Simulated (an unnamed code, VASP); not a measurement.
## TlZnCl3: VASP beside the unnamed code

File POSCAR:

```
TlZnCl3
1.0
    4.8574365181      0.0000000000      0.0000000000
    0.0000000000      4.8574365181      0.0000000000
    0.0000000000      0.0000000000      4.8574365181
Tl Zn Cl
1 1 3
Direct
    0.0000000000      0.0000000000      0.0000000000
    0.5000000000      0.5000000000      0.5000000000
    0.5000000000      0.5000000000      0.0000000000
    0.5000000000      0.0000000000      0.5000000000
    0.0000000000      0.5000000000      0.5000000000
```

INCAR.step1

```
SYSTEM = TlZnCl3
PREC = Accurate
ENCUT = 520
ISMEAR = 0
SIGMA = 0.01
LREAL = .False.
LASPH = .True.
NELM = 80
NBANDS = 31
GGA = PE
ALGO = Normal
EDIFF = 1E-4
LWAVE = .True.
LCHARG = .False.
```

The input INCAR.step2:

```
SYSTEM = TlZnCl3
PREC = Accurate
ENCUT = 520
EDIFF = 1E-6
ISMEAR = 0
SIGMA = 0.01
LREAL = .False.
LASPH = .True.
NELM = 80
ALGO = Normal
ISIF = 2
LWAVE = .False.
LCHARG = .False.
METAGGA = R2SCAN
LMIXTAU = .True.
NBANDS = 31
ISTART = 1
```

The input KPOINTS:

```
regular mesh
0
Gamma
  4 4 4
  0 0 0
```

Input for the unnamed code:

```yaml
crystal:
  lattice:
    - [4.8574365181, 0.0, 0.0]
    - [0.0, 4.8574365181, 0.0]
    - [0.0, 0.0, 4.8574365181]
  atoms:
    - { symbol: Tl, position: [0.0, 0.0, 0.0] }
    - { symbol: Zn, position: [0.5, 0.5, 0.5] }
    - { symbol: Cl, position: [0.5, 0.5, 0.0] }
    - { symbol: Cl, position: [0.5, 0.0, 0.5] }
    - { symbol: Cl, position: [0.0, 0.5, 0.5] }
kpoints:
  mp_grid: { grid: [4, 4, 4] }
hamiltonian:
  xc: r2scan
scf:
  occupations: { method: fixed }
  n_extra_bands: 5
output:
  forces: true
  stress: true
  eigenvalues: true
```

Alike in both runs: task single point; functional r2SCAN; k mesh 4 × 4 × 4; no spin polarisation.

```csv
,VASP,unnamed code
version,VASP 6.6.1,unnamed code
potentials or method,"VASP PAW PBE potentials, release 64 (Tl_d, Zn, Cl)","plane waves, PAW"
plane-wave cutoff (eV),520,500
occupations,"gaussian, width 0.01 eV",fixed
valence electrons in the cell,46,46
```

The unnamed code gave:

| Quantity | Value |
| --- | --- |
| gap on the k mesh at the Fermi level (eV) | 2.36 |
| pressure (GPa) | 1.5 |

What did VASP give for the same quantities?

gap on the k mesh at the Fermi level (eV): 2.37; pressure (GPa): 1.5.

VASP's potentials were made for PBE, not for r2SCAN.

Spin-orbit coupling is off throughout.

How long it took:

- unnamed code: 2.9 s of wall time on 2 threads of an Arm Neoverse V2, started by `dft run input.yaml --threads 2 --pin off --max-ram 3686MiB --backend cpu --events-out ev --progress --plain --runs-dir out`.

Each run was timed once on a shared host, so it is rough. A time includes anything else that the run computed. The unnamed code was a development build.
